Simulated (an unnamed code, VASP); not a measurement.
# One calculation of Li2O, two programs

```
Li O
1.0
     0.00000    2.55010    2.55010
     2.55010    0.00000    2.55010
     2.55010    2.55010    0.00000
Li O
2 1
Direct
  0.25000 0.25000 0.25000
  0.75000 0.75000 0.75000
  0.00000 0.00000 0.00000
```

Change from the starting cell: species swapped into the Al2Au type (Fm-3m, No. 225).

Alike in both runs: task relaxation of cell and atoms; functional PBE; k mesh 5 × 5 × 5; occupations gaussian, width 0.15 eV; no spin polarisation.

```csv
,VASP,unnamed code
version,VASP 6.6.1,unnamed code
potentials or method,"VASP PAW PBE potentials, release 64 (Li_sv, O), cutoff 750 eV","scalar-relativistic, plane waves, PAW"
valence electrons in the cell,12,12
```

```tsv
	VASP	unnamed code	unnamed code less VASP
gap on the k mesh at the Fermi level, each at its own relaxed structure (eV)	5.28	5.23	-0.045
relaxed volume (Å³/atom)	8.20	8.26	+0.054
relaxed cell length with the largest relative difference (Å)	3.265	3.272	+0.0071
```

The k mesh is coarse, so the values compare programs but aren't converged. Noted on VASP's run: the volume moved by over 15 %.

Run times:

|  | VASP | unnamed code |
| --- | --- | --- |
| wall time | not given | 1.6 s |
| run on | 1 core | 1 thread |
| processor | Intel Xeon 8259CL | Arm Neoverse V2 |
| launch command | `mpirun -np 1 vasp_std > vasp.out` | `dft run input.yaml --threads 1 --pin off --max-ram 2560MiB --backend cpu --events-out ev --progress --plain --runs-dir out` |

Each run was timed once on a host shared with other jobs, which can slow it. The unnamed code's time covers its whole relaxation, of 4 steps. The unnamed code was a development build. These times show the scale of the cost.
